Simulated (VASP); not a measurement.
A run of VASP 6.6.1:

INCAR

```
SYSTEM = La2AlCo2C
ALGO = Fast
EDIFF = 1E-6
ENCUT = 520
GGA = PE
ISIF = 2
ISMEAR = 0
LASPH = .True.
LCHARG = .False.
LREAL = .False.
LWAVE = .False.
NBANDS = 32
NELM = 100
PREC = Accurate
SIGMA = 0.1
```

KPOINTS

```
k-points
0
Gamma
  8 8 4
  0 0 0
```

File POSCAR:

```
La2AlCo2C
1.0
    3.6160858066      0.0000000000      0.0000000000
    0.0000000000      3.6160858066      0.0000000000
    0.0000000000      0.0000000000      9.1005111359
La Al Co C
2 1 2 1
Direct
    0.0000000000      0.0000000000      0.3278782759
    0.5000000000      0.5000000000      0.7225077040
    0.5000000000      0.5000000000      0.1354532134
    0.5000000000      0.0000000000      0.9658695421
    0.0000000000      0.5000000000      0.9658695421
    0.0000000000      0.0000000000      0.8824216926
```

Potentials or basis: VASP PAW PBE potentials, release 64 (La, Al, Co, C).

Run with:

```sh
$ cat potpaw_PBE.64/La/POTCAR potpaw_PBE.64/Al/POTCAR potpaw_PBE.64/Co/POTCAR potpaw_PBE.64/C/POTCAR > POTCAR
$ mpirun -np 1 vasp_std > vasp.out
```

Hardware: 1 thread of Oxide Virtual Turin-like Processor, on a shared host.

Task: Estimate the wall time of this run.

Result: It took 16 min on 1 thread of Oxide Virtual Turin-like Processor, on a shared host, peak memory 0.35 GiB. Counts: scf iterations 57, k points 45.
